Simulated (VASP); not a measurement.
# Sn3Se (Pm-3m) in VASP: a series of runs

Aim: see how the results for Sn3Se move with the level of theory and the settings. Levels: BLYP, PBE. Tasks: single point.

Everything below comes from runs of VASP 6.6.1. Logs are shortened: lines on timing, memory, paths and dates and some standing lists are left out, and cuts for length are marked.

### 1 The cell of the first run

The structure is cubic, space group Pm-3m (No. 221). The conventional cell has a = 4.742 Å, b = 4.742 Å, c = 4.742 Å, α = 90.00°, β = 90.00°, γ = 90.00°. Within 4.4 Å of Sn (site symmetry 4/mmm) lie 8 Sn at 3.35 Å and 4 Se at 3.35 Å. Se (site symmetry m-3m) has 12 Sn at 3.35 Å within 4.4 Å.

### 2 Single point, BLYP

Input file INCAR:

```
SYSTEM = Sn3Se
  AGGAC = 1.0
  AGGAX = 1.0
  ALDAC = 0.0
  ALDAX = 1.0
  ALGO = Normal
  EDIFF = 1E-6
  ENCUT = 500
  GGA = B5
  GGA_COMPAT = .False.
  ISIF = 2
  ISMEAR = -1
  LASPH = .True.
  LCHARG = .False.
  LREAL = .False.
  LWAVE = .False.
  NBANDS = 32
  NELM = 120
  PREC = Accurate
  SIGMA = 0.1
```

Input file KPOINTS:

```
k-points
0
Gamma
  6 6 6
  0 0 0
```

Input file POSCAR:

```
Sn3Se
1.0
    4.7418790000      0.0000000000      0.0000000000
    0.0000000000      4.7418790000      0.0000000000
    0.0000000000      0.0000000000      4.7418790000
Sn Se
3 1
Direct
    0.0000000000      0.5000000000      0.5000000000
    0.5000000000      0.0000000000      0.5000000000
    0.5000000000      0.5000000000      0.0000000000
    0.0000000000      0.0000000000      0.0000000000
```

Potentials or basis: VASP PAW PBE potentials, release 64 (Sn_d, Se).

Started as:

```console
> cat potpaw_PBE.64/Sn_d/POTCAR potpaw_PBE.64/Se/POTCAR > POTCAR
> mpirun -np 1 vasp_std > vasp.out
```

OUTCAR:

```text
SYSTEM = Sn3Se
   EDIFF = 1E-6
   ENCUT = 500
   GGA = B5
   ISIF = 2
   ISMEAR = -1
   LASPH = .True.
   LREAL = .False.
   NELM = 120
   PREC = Accurate

 ion  position               nearest neighbor table
   1  0.000  0.500  0.500-   2 3.35   3 3.35   3 3.35   2 3.35   2 3.35   3 3.35   3 3.35   2 3.35

   2  0.500  0.000  0.500-   1 3.35   3 3.35   3 3.35   1 3.35   3 3.35   3 3.35   1 3.35   1 3.35

   3  0.500  0.500  0.000-   1 3.35   2 3.35   1 3.35   2 3.35   2 3.35   2 3.35   1 3.35   1 3.35

   4  0.000  0.000  0.000-

  LATTYP: Found a simple cubic cell.
 ALAT       =     4.7418790000

  Lattice vectors:

 A1 = (   4.7418790000,   0.0000000000,   0.0000000000)
 A2 = (   0.0000000000,   4.7418790000,   0.0000000000)
 A3 = (   0.0000000000,   0.0000000000,   4.7418790000)

Analysis of symmetry for initial positions (statically):
=====================================================================
 Subroutine PRICEL returns:
 Original cell was already a primitive cell.

 Routine SETGRP: Setting up the symmetry group for a
 simple cubic supercell.

 Subroutine GETGRP returns: Found 48 space group operations
 (whereof 48 operations were pure point group operations)
 out of a pool of 48 trial point group operations.

The static configuration has the point symmetry O_h .

Analysis of symmetry for dynamics (positions and initial velocities):
=====================================================================
 Subroutine PRICEL returns:
 Original cell was already a primitive cell.

 Routine SETGRP: Setting up the symmetry group for a
 simple cubic supercell.

 Subroutine GETGRP returns: Found 48 space group operations
 (whereof 48 operations were pure point group operations)
 out of a pool of 48 trial point group operations.

The dynamic configuration has the point symmetry O_h .

 Subroutine INISYM returns: Found 48 space group operations
 (whereof 48 operations are pure point group operations),
 and found     1 'primitive' translations

----------------------------------------------------------------------------------------

                                     Primitive cell

  volume of cell :     106.6231

  direct lattice vectors                    reciprocal lattice vectors
     4.741879000  0.000000000  0.000000000     0.210886866  0.000000000  0.000000000
     0.000000000  4.741879000  0.000000000     0.000000000  0.210886866  0.000000000
     0.000000000  0.000000000  4.741879000     0.000000000  0.000000000  0.210886866

  length of vectors
     4.741879000  4.741879000  4.741879000     0.210886866  0.210886866  0.210886866

  position of ions in fractional coordinates (direct lattice)
     0.000000000  0.500000000  0.500000000
     0.500000000  0.000000000  0.500000000
     0.500000000  0.500000000  0.000000000
     0.000000000  0.000000000  0.000000000

  ion indices of the primitive-cell ions
   primitive index   ion index
                 1           1
                 2           2
                 3           3
                 4           4

----------------------------------------------------------------------------------------

 KPOINTS: k-points

Automatic generation of k-mesh.
 Grid dimensions read from file:
 generate k-points for:    6    6    6

 Generating k-lattice:

  Cartesian coordinates                     Fractional coordinates (reciprocal lattice)
     0.035147811  0.000000000  0.000000000     0.166666667  0.000000000  0.000000000
     0.000000000  0.035147811  0.000000000     0.000000000  0.166666667  0.000000000
     0.000000000  0.000000000  0.035147811     0.000000000  0.000000000  0.166666667

  Length of vectors
     0.035147811  0.035147811  0.035147811

  Shift w.r.t. Gamma in fractional coordinates (k-lattice)
     0.000000000  0.000000000  0.000000000

 Subroutine IBZKPT returns following result:
 ===========================================

 Found     20 irreducible k-points:

 Following reciprocal coordinates:
            Coordinates               Weight
  0.000000  0.000000  0.000000      1.000000
  0.166667  0.000000  0.000000      6.000000
  0.333333  0.000000  0.000000      6.000000
  0.500000  0.000000  0.000000      3.000000
  0.166667  0.166667  0.000000     12.000000
  0.333333  0.166667  0.000000     24.000000
[... 12 lines left out ...]
  0.500000  0.500000  0.333333      6.000000
  0.500000  0.500000  0.500000      1.000000
   k-points           NKPTS =     20   k-points in BZ     NKDIM =     20   number of bands    NBANDS=     32
   number of dos      NEDOS =    301   number of ions     NIONS =      4
   total plane-waves  NPLWV =  46656
   dimension x,y,z NGX =    36 NGY =   36 NGZ =   36
   dimension x,y,z NGXF=    72 NGYF=   72 NGZF=   72
   ions per type =               3   1
   NGX,Y,Z   is equivalent  to a cutoff of  12.62, 12.62, 12.62 a.u.
   NGXF,Y,Z  is equivalent  to a cutoff of  25.24, 25.24, 25.24 a.u.
 SYSTEM =  Sn3Se
   PREC   = accura    normal or accurate (medium, high low for compatibility)
   ISTART =      0    job   : 0-new  1-cont  2-samecut
   ICHARG =      2    charge: 1-file 2-atom 10-const
   ISPIN  =      1    spin polarized calculation?
   LNONCOLLINEAR =      F non collinear calculations
   LSORBIT =      F    spin-orbit coupling
   LASPH  =      T    aspherical Exc in radial PAW
   ENCUT  =  500.0 eV  36.75 Ry    6.06 a.u.   8.65  8.65  8.65*2*pi/ulx,y,z
   NELM   =    120;   NELMIN=  2; NELMDL= -5     # of ELM steps
   EDIFF  = 0.1E-05   stopping-criterion for ELM
   LREAL  =      F    real-space projection
   EDIFFG = 0.1E-04   stopping-criterion for IOM
   NSW    =      0    number of steps for IOM
   IBRION =     -1    ionic relax: 0-MD 1-quasi-New 2-CG
   NFREE  =      0    steps in history (QN), initial steepest desc. (CG)
   ISIF   =      2    stress and relaxation
   ISYM   =      2    0-nonsym 1-usesym 2-fastsym
   POTIM  = 0.5000    time-step for ionic-motion
   TEBEG  =    0.0;   TEEND  =   0.0 temperature during run
   PSTRESS=    0.0 pullay stress
   NELECT =      48.0000    total number of electrons
   NUPDOWN=      -1.0000    fix difference up-down
   EMIN   =  10.00;   EMAX   =-10.00  energy-range for DOS
   EFERMI =   0.00;   METHOD = LEGACY
   ISMEAR =    -1;   SIGMA  =   0.10  broadening in eV -4-tet -1-fermi 0-gaus
   EFERMI_NEDOS =   21; number of points for ismear=-14 and -15
   IALGO  =     38    algorithm
   IMIX   =      4    mixing-type and parameters
     AMIX     =   0.40;   BMIX     =  1.00
     AMIX_MAG =   1.60;   BMIX_MAG =  1.00
  volume/ion in A,a.u.               =      26.66       179.88
  Fermi-wavevector in a.u.,A,eV,Ry     =   1.254695  2.371029 21.419096  1.574259
  Thomas-Fermi vector in A             =   2.388487
   LORBIT       =      0    0 simple, 1 ext, 2 COOP (PROOUT), +10 PAW based schemes
   GGA     = B5    functional components
   LHFCALC =     F    Hartree Fock is set to
   AEXX    =    0.0000 exact exchange contribution
   IVDW    =     0    specifies the selected vdW correction
   LEPSILON=     F    determine dielectric tensor
   LRPA    =     F    only Hartree local field effects (RPA)
 non-spin polarized calculation
  energy-cutoff  :      500.00
  volume of cell :      106.62
 maximum number of plane-waves:      2730
 NGX is ok and might be reduce to    36

 number of electron      47.9999994 magnetization

 Free energy of the ion-electron system (eV)
  ---------------------------------------------------
  ext. energy  EPLUGINS =         0.00000000
  ---------------------------------------------------
  free energy    TOTEN  =       -11.75653402 eV

  energy without entropy =      -11.68007375  energy(sigma->0) =      -11.71830389

 E-fermi :   7.6947     XC(G=0):  -9.5492

 val. band max:        7.6206845243   @ k =   0.0000   0.0000   0.0000
 cond. band min:       7.7034368065   @ k =   0.5000   0.0000   0.0000
 fundamental gap:      0.0827522823
 Fermi energy:         7.6946579091

 k-point     1 :       0.0000    0.0000    0.0000
  band No.  band energies     occupation
      1     -14.1073      2.00000
      2     -14.1073      2.00000
      3     -14.1073      2.00000
      4     -14.0868      2.00000
      5     -14.0868      2.00000
      6     -14.0503      2.00000
[... 24 lines left out ...]
     31      13.4593      0.00000
     32      13.6397      0.00000

 k-point     2 :       0.1667    0.0000    0.0000
  band No.  band energies     occupation
      1     -14.1044      2.00000
      2     -14.0934      2.00000
      3     -14.0934      2.00000
      4     -14.0858      2.00000
      5     -14.0787      2.00000
      6     -14.0409      2.00000
[... 24 lines left out ...]
     31      13.2951      0.00000
     32      13.2952      0.00000

 k-point     3 :       0.3333    0.0000    0.0000
  band No.  band energies     occupation
      1     -14.0981      2.00000
      2     -14.0840      2.00000
      3     -14.0591      2.00000
      4     -14.0591      2.00000
      5     -14.0582      2.00000
      6     -14.0238      2.00000
[... 24 lines left out ...]
     31      12.2157      0.00000
     32      14.1090      0.00000

 k-point     4 :       0.5000    0.0000    0.0000
  band No.  band energies     occupation
      1     -14.0945      2.00000
      2     -14.0831      2.00000
      3     -14.0424      2.00000
      4     -14.0390      2.00000
      5     -14.0390      2.00000
      6     -14.0274      2.00000
[... 514 lines left out ...]
     31      12.8527      0.00000
     32      15.9710      0.00000

 k-point    19 :       0.5000    0.5000    0.3333
  band No.  band energies     occupation
      1     -14.0877      2.00000
      2     -14.0790      2.00000
      3     -14.0790      2.00000
      4     -14.0725      2.00000
      5     -14.0320      2.00000
      6     -14.0308      2.00000
[... 24 lines left out ...]
     31      13.4482      0.00000
     32      15.5656      0.00000

 k-point    20 :       0.5000    0.5000    0.5000
  band No.  band energies     occupation
      1     -14.0940      2.00000
      2     -14.0814      2.00000
      3     -14.0814      2.00000
      4     -14.0814      2.00000
      5     -14.0372      2.00000
      6     -14.0372      2.00000
[... 24 lines left out ...]
     31      13.6124      0.00000
     32      14.9318      0.00000

------------------------ aborting loop because EDIFF is reached ----------------------------------------

  FORCE on cell =-STRESS in cart. coord.  units (eV):
  Direction    XX          YY          ZZ          XY          YZ          ZX
  --------------------------------------------------------------------------------------
  -------------------------------------------------------------------------------------
  Total        3.3149322      3.3149322      3.3149322     -0.0000000     -0.0000000      0.0000000
  in kB       49.8119822     49.8119822     49.8119822     -0.0000000     -0.0000000      0.0000000
  external PRESSURE =      49.8119822 kB  Pullay stress =       0.0000000 kB

 VOLUME and BASIS-vectors are now :
 -----------------------------------------------------------------------------
  energy-cutoff  :      500.00
  volume of cell :      106.62
      direct lattice vectors                 reciprocal lattice vectors
     4.741879000  0.000000000  0.000000000     0.210886866  0.000000000  0.000000000
     0.000000000  4.741879000  0.000000000     0.000000000  0.210886866  0.000000000
     0.000000000  0.000000000  4.741879000     0.000000000  0.000000000  0.210886866

 POSITION                                       TOTAL-FORCE (eV/Angst)
 -----------------------------------------------------------------------------------
      0.00000      2.37094      2.37094         0.000000      0.000000      0.000000
      2.37094      0.00000      2.37094         0.000000      0.000000      0.000000
      2.37094      2.37094      0.00000         0.000000      0.000000      0.000000
      0.00000      0.00000      0.00000         0.000000      0.000000      0.000000
 -----------------------------------------------------------------------------------
    total drift:                                0.000000      0.000000      0.000000

  FREE ENERGIE OF THE ION-ELECTRON SYSTEM (eV)
  ---------------------------------------------------
  free  energy   TOTEN  =       -11.7565340188 eV

  energy  without entropy=      -11.6800737544  energy(sigma->0) =      -11.71830389
```

Run time: 58 s. Hardware: 1 thread of Intel Xeon 8481C, shared host; peak memory 0.22 GiB.

What came out:

```yaml
Free_energy: -11.7565 eV
Pressure: 5.0 GPa
Band_gap_on_the_k_mesh: zero (bands 24 and 25 overlap by 2.23 eV)
```

Levels at points of the mesh, in eV from the Fermi level:
```tsv
k point	band 20	band 21	band 22	band 23	band 24	band 25	band 26	band 27	band 28	band 29
(0.00, 0.00, 0.00)	-4.23	-4.23	-4.23	-0.07	-0.07	-0.07	2.22	2.22	2.22	4.62
(0.50, 0.00, 0.00)	-3.17	-3.17	-1.81	-1.73	-1.73	0.01	1.83	2.08	2.14	2.14
(0.50, 0.50, 0.00)	-2.51	-2.25	-2.06	-2.06	-0.67	0.13	0.13	0.13	3.09	3.09
(0.50, 0.50, 0.50)	-5.11	-5.11	-5.11	-4.60	1.91	1.91	1.91	5.68	5.68	5.92
```

Caveat: the cell stands under pressure; the PAW data sets were made with another functional, which shifts forces and pressure a little; spin-orbit coupling is left out, which moves the levels of the heavy elements.

### 3 Single point, PBE

Input file INCAR:

```
SYSTEM = Sn3Se
PREC = Accurate
ENCUT = 500
EDIFF = 1E-6
ISMEAR = -1
SIGMA = 0.1
LREAL = .False.
LASPH = .True.
NELM = 120
ALGO = Normal
ISIF = 2
LWAVE = .False.
LCHARG = .False.
GGA = PE
NBANDS = 32
GGA_COMPAT = .False.
```

Input file KPOINTS:

```
regular mesh
0
Gamma
  6 6 6
  0 0 0
```

POSCAR is that of step 2.

Potentials or basis: VASP PAW PBE potentials, release 64 (Sn_d, Se).

Started as:

```console
> cat potpaw_PBE.64/Sn_d/POTCAR potpaw_PBE.64/Se/POTCAR > POTCAR
> mpirun -np 1 vasp_std > vasp.out
```

It took 50 s on 1 thread of Intel Xeon 8481C, shared host; peak memory 0.22 GiB.

The run converged. Its results:

- Free energy: -14.8808 eV
- Pressure: 0.2 GPa
- Band gap on the k mesh: zero (bands 24 and 25 overlap by 2.29 eV)

Levels at points of the mesh, in eV from the Fermi level:
| k point | band 22 | band 23 | band 24 | band 25 | band 26 | band 27 |
| --- | --- | --- | --- | --- | --- | --- |
| (0.00, 0.00, 0.00) | -4.29 | -0.03 | -0.03 | -0.03 | 2.31 | 2.31 |
| (0.50, 0.00, 0.00) | -1.86 | -1.75 | -1.75 | -0.11 | 1.89 | 2.19 |
| (0.50, 0.50, 0.00) | -2.00 | -2.00 | -0.62 | 0.11 | 0.11 | 0.12 |
| (0.50, 0.50, 0.50) | -5.21 | -4.69 | 2.00 | 2.00 | 2.00 | 5.89 |

Caveat: spin-orbit coupling is left out, which moves the levels of the heavy elements.

The gap in the log of VASP goes by the Fermi energy; the results here count the filled bands.